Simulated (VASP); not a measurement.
A run of VASP 6.6.1:

The input INCAR:

```
SYSTEM = ZrS2
PREC = Accurate
ENCUT = 400
EDIFF = 1E-6
ISMEAR = 0
SIGMA = 0.02
LREAL = .FALSE.
LASPH = .TRUE.
NELM = 120
ALGO = Normal
ISIF = 2
LWAVE = .FALSE.
LCHARG = .FALSE.
LDIPOL = .TRUE.
IDIPOL = 3
DIPOL = 0.5 0.5 0.500
GGA = PE
IVDW = 12
NBANDS = 19
GGA_COMPAT = .FALSE.
NELMDL = -8
```

File KPOINTS:

```
regular mesh
0
G
  9 9 1
  0 0 0
```

Contents of POSCAR:

```
ZrS2
1.0
    3.5417231155      0.0000000000      0.0000000000
   -1.7708615578      3.0672221911      0.0000000000
    0.0000000000      0.0000000000     32.0000000000
Zr S
1 2
Direct
    0.0000000000      0.0000000000      0.5000000000
    0.3333333333      0.6666666667      0.5492407993
    0.3333333333      0.6666666667      0.4507592007
```

Potentials or basis: VASP PAW PBE potentials, release 64 (Zr_sv, S).

The run is started by

```console
$ cat potpaw_PBE.64/Zr_sv/POTCAR potpaw_PBE.64/S/POTCAR > POTCAR
$ mpirun -np 1 vasp_std > vasp.out
```

Hardware: 1 thread of Intel Xeon 8481C, with other jobs on the host.

How long does it take, and how much memory?

Wall time 95 s on 1 thread of Intel Xeon 8481C, with other jobs on the host, peak memory 0.35 GiB. Counts: scf iterations 25, k points 12.
